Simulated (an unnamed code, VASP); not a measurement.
## Two plane-wave programs on Ge

Contents of INCAR:

```
SYSTEM = Ge
PREC     = Accurate       ! precision mode
ENCUT    = 520            ! plane-wave cutoff, eV
EDIFF    = 1E-6           ! SCF threshold, eV
ISMEAR   = 0              ! smearing method
SIGMA    = 0.1            ! smearing width, eV
LREAL    = .FALSE.        ! projectors in reciprocal space
LASPH    = .TRUE.         ! aspherical terms in the spheres
NELM     = 60             ! most SCF steps
ALGO     = Normal         ! electronic algorithm
ISIF     = 2              ! what is computed and relaxed
LWAVE    = .FALSE.        ! write WAVECAR
LCHARG   = .FALSE.        ! write CHGCAR
LDIPOL   = .TRUE.       
IDIPOL   = 3            
DIPOL    = 0.5 0.5 0.500
NBANDS   = 21             ! bands
```

The input KPOINTS:

```
regular mesh
0
G
  12 12 1
  0 0 0
```

The input POSCAR:

```
Ge
1.0
    3.8950000000      0.0000000000      0.0000000000
   -1.9475000000      3.3731689477      0.0000000000
    0.0000000000      0.0000000000     28.0000000000
Ge
2
Direct
    0.3333333333      0.6666666667      0.5025535714
    0.6666666667      0.3333333333      0.4974464286
```

Input for the unnamed code:

```yaml
crystal:
  lattice:
    - [3.895, 0.0, 0.0]
    - [-1.9475, 3.3731689477, 0.0]
    - [0.0, 0.0, 28.0]
  atoms:
    - { symbol: Ge, position: [0.3333333333, 0.6666666667, 0.5025535714] }
    - { symbol: Ge, position: [0.6666666667, 0.3333333333, 0.4974464286] }
  periodic: [true, true, false]
basis:
  ecutwfc: 420
kpoints:
  mp_grid: { grid: [12, 12, 1] }
hamiltonian:
  xc: lda
  pseudopotentials: { kind: paw, paw: { folder: soft_1 } }
scf:
  occupations: { method: gaussian, width: 0.1 }
output:
  forces: true
  stress: true
  eigenvalues: true
```

Alike in both runs: task single point; functional LDA; k mesh 12 × 12 × 1; occupations gaussian, width 0.1 eV; no spin polarisation.

|  | VASP | unnamed code |
| --- | --- | --- |
| version | VASP 6.6.1 | unnamed code |
| potentials or method | VASP PAW LDA potentials, release 64 (Ge_d), cutoff 520 eV | scalar-relativistic, plane waves, PAW |
| valence electrons in the cell | 28 | 28 |

VASP gave:

```
gap on the k mesh at the Fermi level (eV) : none
rms of the force components (eV/Å)        : 0.199
```

Estimate the unnamed code's values.

gap on the k mesh at the Fermi level (eV): none; rms of the force components (eV/Å): 0.200.

LDA's correlation is that of Perdew and Zunger in VASP and of Perdew and Wang (1992) in the unnamed code. Atom by atom the forces differ by 0.002 eV/Å (rms over components). A gap of «none» marks a metal or a gap that the smearing closes.

Time and hardware:

- unnamed code: 5.9 s of wall time on 1 thread of an Arm Neoverse V2, started by `dft run input.yaml --threads 1 --pin off --max-ram 3072MiB --backend cpu --events-out ev --progress --plain --runs-dir out`.

Each run was timed once on a shared host, so it is rough. A run may also have computed things that aren't shown. The unnamed code was a development build.
